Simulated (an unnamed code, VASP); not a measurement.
# Two plane-wave programs on CdS

```
CELL_PARAMETERS angstrom
4.14483 0.00000 0.00000
-2.07241 3.58952 0.00000
0.00000 0.00000 6.86877
ATOMIC_POSITIONS crystal
Cd 0.33333 0.66667 0.00224
Cd 0.66667 0.33333 0.50224
S 0.33333 0.66667 0.37476
S 0.66667 0.33333 0.87476
```

Alike in both runs: task single point; functional r2SCAN; k mesh 6 × 6 × 4; no spin polarisation.

|  | VASP | unnamed code |
| --- | --- | --- |
| version | VASP 6.6.1 | unnamed code |
| potentials or method | VASP PAW PBE potentials, release 64 (Cd, S) | scalar-relativistic, plane waves, PAW |
| plane-wave cutoff (eV) | 550 | 500 |
| occupations | gaussian, width 0.01 eV | fixed |
| valence electrons in the cell | 36 | 52 |

|  | VASP | unnamed code | unnamed code less VASP |
| --- | --- | --- | --- |
| gap on the k mesh at the Fermi level (eV) | 1.57 | 1.57 | +0.002 |
| least direct gap on the mesh (eV) | 1.57 | 1.57 | +0.002 |
| pressure (GPa) | -0.1 | -0.3 | -0.25 |
| traceless stress, the component that is largest in VASP (GPa) | -0.67 | -0.66 | +0.002 |

VASP's potentials were made for PBE, not for r2SCAN. VASP's potentials hold 36 valence electrons a cell and the unnamed code's 52, so a difference there can come from the potentials and not from the codes.

How long it took:

- unnamed code: 7 s of wall time on 4 threads of an Intel Xeon Platinum 8259CL (Skylake/Cascade Lake), started by `dft run input.yaml --threads 4 --pin off --max-ram 10240MiB --backend cpu --events-out ev --progress --plain --runs-dir out`.

Each run was timed once on a host shared with other jobs, which can slow it. A run may also have computed things that aren't shown. The unnamed code was a development build. These times show the scale of the cost.
